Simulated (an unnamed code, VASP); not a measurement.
# Al36H: VASP beside the unnamed code

```
CELL_PARAMETERS angstrom
5.62884 0.00000 0.00000
-2.81442 4.87472 0.00000
0.00000 0.00000 35.90736
ATOMIC_POSITIONS crystal
Al 0.16667 0.33333 0.11140
Al 0.16667 0.83333 0.11140
Al 0.66667 0.33333 0.11140
Al 0.66667 0.83333 0.11140
Al 0.00000 0.00000 0.17574
Al 0.00000 0.50000 0.17574
Al 0.50000 0.00000 0.17574
Al 0.50000 0.50000 0.17574
Al 0.33333 0.16667 0.24008
Al 0.33333 0.66667 0.24008
Al 0.83333 0.16667 0.24008
Al 0.83333 0.66667 0.24008
Al 0.00000 0.00000 0.30442
Al 0.00000 0.50000 0.30442
Al 0.50000 0.00000 0.30442
Al 0.50000 0.50000 0.30442
Al 0.16667 0.33333 0.36825
Al 0.16667 0.83333 0.36825
Al 0.66667 0.33333 0.36825
Al 0.66667 0.83333 0.36825
Al 0.00000 0.00000 0.43207
Al 0.00000 0.50000 0.43207
Al 0.50000 0.00000 0.43207
Al 0.50000 0.50000 0.43207
Al 0.33333 0.16667 0.49678
Al 0.33333 0.66667 0.49678
Al 0.83333 0.16667 0.49678
Al 0.83333 0.66667 0.49678
Al 0.00000 0.00000 0.56112
Al 0.00000 0.50000 0.56112
Al 0.50000 0.00000 0.56112
Al 0.50000 0.50000 0.56112
Al 0.16667 0.33333 0.62682
Al 0.16667 0.83333 0.62682
Al 0.66667 0.33333 0.62682
Al 0.66667 0.83333 0.62682
H 0.33333 0.66667 0.71315
```

Alike in both runs: task single point; functional PBE; dispersion D3(BJ); k mesh 6 × 6 × 1; occupations gaussian, width 0.1 eV; no spin polarisation.

|  | VASP | unnamed code |
| --- | --- | --- |
| version | VASP 6.6.1 | unnamed code |
| potentials or method | VASP PAW PBE potentials, release 64 (Al, H) | scalar-relativistic, plane waves, PAW |
| plane-wave cutoff (eV) | 520 | 420 |
| valence electrons in the cell | 109 | 109 |

|  | VASP | unnamed code | unnamed code less VASP |
| --- | --- | --- | --- |
| gap on the k mesh at the Fermi level (eV) | none | none | - |
| rms of the force components (eV/Å) | 0.099 | 0.099 | +0.0001 |
| work function, face that differs most (eV) | 4.07 | 4.07 | -0.002 |

Atom by atom the forces differ by 0.001 eV/Å (rms over components). A gap of «none» marks a metal or a gap that the smearing closes.

Cost of the runs:

- unnamed code: 38 s of wall time on 2 threads of an Intel Xeon Platinum 8259CL (Skylake/Cascade Lake), started by `dft run input.yaml --threads 2 --pin off --max-ram 6144MiB --backend cpu --events-out ev --progress --plain --runs-dir out`.

Each run was timed once on a shared host, so it is rough. A run may also have computed things that aren't shown. The unnamed code was a development build.
